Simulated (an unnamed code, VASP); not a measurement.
## One calculation of Ir4Pt3, two programs

```xyz
7
Lattice="-3.0785 3.0785 3.0785 3.0785 -3.0785 3.0785 3.0785 3.0785 -3.0785" Properties=species:S:1:pos:R:3 pbc="T T T"
Ir    1.5392    1.5392    1.5392
Ir    1.5392    1.5392   -1.5392
Ir    1.5392   -1.5392    1.5392
Ir   -1.5392    1.5392    1.5392
Pt    3.0785    0.0000    0.0000
Pt    0.0000    3.0785    0.0000
Pt    0.0000    0.0000    3.0785
```

Alike in both runs: task relaxation of cell and atoms; functional PBE; k mesh 8 × 8 × 8; occupations gaussian, width 0.1 eV; no spin polarisation.

|  | VASP | unnamed code |
| --- | --- | --- |
| version | VASP 6.6.1 | unnamed code |
| potentials or method | VASP PAW PBE potentials, release 64 (Ir, Pt) | scalar-relativistic, plane waves, PAW |
| plane-wave cutoff (eV) | 500 | 420 |
| valence electrons in the cell | 66 | 122 |

The unnamed code gave:

| Property | Result |
| --- | --- |
| gap on the k mesh at the Fermi level, each at its own relaxed structure (eV) | none |
| relaxed volume (Å³/atom) | 16.61 |
| relaxed length of the cell vector where the two differ most in proportion (Å) | 5.325 |

Estimate VASP's values.

gap on the k mesh at the Fermi level, each at its own relaxed structure (eV): none; relaxed volume (Å³/atom): 16.60; relaxed length of the cell vector where the two differ most in proportion (Å): 5.324.

A gap of «none» marks a metal or a gap that the smearing closes. VASP's potentials hold 66 valence electrons a cell and the unnamed code's 122, so a difference there can come from the potentials and not from the codes.

Neither program's run includes spin-orbit coupling.

Time and hardware:

|  | VASP | unnamed code |
| --- | --- | --- |
| wall time | not given | 58 s |
| run on | 1 core | 1 thread |
| processor | virtual AMD Turin | Arm Neoverse V2 |
| launch command | `mpirun -np 1 vasp_std > vasp.out` | `dft run input.yaml --threads 1 --pin off --max-ram 2560MiB --backend cpu --events-out ev --progress --plain --runs-dir out` |

Each time is that of a single run on a host shared with other jobs, which can slow it. The unnamed code's time covers its whole relaxation, of 4 steps. The unnamed code was a development build. These times show the scale of the cost.
